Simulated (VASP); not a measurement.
Wanted: the native input for a VASP 6.6.1 run.

- Task: relaxation of cell and atoms
- Functional: r2SCAN
- Potentials or basis: VASP PAW PBE potentials, release 64 (Zn, S)
- Cutoff: 600 eV
- k mesh: 6 × 6 × 4
- Occupations: gaussian, width 0.01 eV
- Spin: no spin polarisation
- Target pressure: 40 GPa
- Dipole correction: no
- Further INCAR settings: ALGO = Normal; EDIFF = 1e-06; IBRION = 2; EDIFFG = -0.03; NSW = 80; ISIF = 3

ZnS:

```
Zn S
1.0
     3.81100    0.00000    0.00000
    -1.90550    3.30042    0.00000
     0.00000    0.00000    6.23400
Zn S
2 2
Direct
  0.33333 0.66667 0.00000
  0.66667 0.33333 0.50000
  0.33333 0.66667 0.38500
  0.66667 0.33333 0.88500
```

The input as run:

POSCAR

```
ZnS
1.0
    3.8110000000      0.0000000000      0.0000000000
   -1.9055000000      3.3004230000      0.0000000000
    0.0000000000      0.0000000000      6.2340000000
Zn S
2 2
Direct
    0.3333333333      0.6666666667      0.0000000000
    0.6666666667      0.3333333333      0.5000000000
    0.3333333333      0.6666666667      0.3850000000
    0.6666666667      0.3333333333      0.8850000000
```

INCAR.step1

```
PREC = Accurate ; ENCUT = 600
ISMEAR = 0 ; SIGMA = 0.01
LREAL = F ; LASPH = T
NELM = 100 ; GGA = PE
ALGO = Normal ; EDIFF = 1E-4
LWAVE = T ; LCHARG = F
```

INCAR.step2

```
PREC = Accurate ; ENCUT = 600
EDIFF = 1E-6 ; ISMEAR = 0
SIGMA = 0.01 ; LREAL = F
LASPH = T ; NELM = 100
ALGO = Normal ; ISIF = 3
LWAVE = F ; LCHARG = F
METAGGA = R2SCAN ; LMIXTAU = T
IBRION = 2 ; NSW = 80
EDIFFG = -0.03 ; PSTRESS = 400.0
ISTART = 1
```

KPOINTS

```
regular mesh
0
Gamma
  6 6 4
```

Potentials or basis: VASP PAW PBE potentials, release 64 (Zn, S).

Command:

```sh
$ cat potpaw_PBE.64/Zn/POTCAR potpaw_PBE.64/S/POTCAR > POTCAR
$ cp INCAR.step1 INCAR
$ mpirun -np 1 vasp_std > vasp.out
$ cp INCAR.step2 INCAR
$ mpirun -np 1 vasp_std > vasp.out
```

Results of the run:

```
Relaxed volume                                             : 14.83 Å³/atom
Relaxed cell                                               : a = 3.440 Å, b = 3.440 Å, c = 5.791 Å, α = 90.00°, β = 90.00°, γ = 120.00°
Space group after relaxing (to 0.1 Å)                      : P6_3mc (No. 186)
Energy change on relaxing (the run minimises the enthalpy) : +455.9 meV/atom
Ionic steps                                                : 16
Pressure after relaxing                                    : 40.0 GPa
Band gap on the k mesh                                     : 3.19 eV (least direct gap 4.03 eV)
```

Caveat: the cell is relaxed towards a set pressure, so the run minimises the enthalpy, not the energy; the volume moved by over 15 % at a fixed basis, so the end points are rough; the PAW data sets were made with another functional, which shifts forces and pressure a little.

Wall time 36 min on 1 thread of Intel(R) Xeon(R) 6975P-C (Granite Rapids) (shared host), peak memory 0.25 GiB.
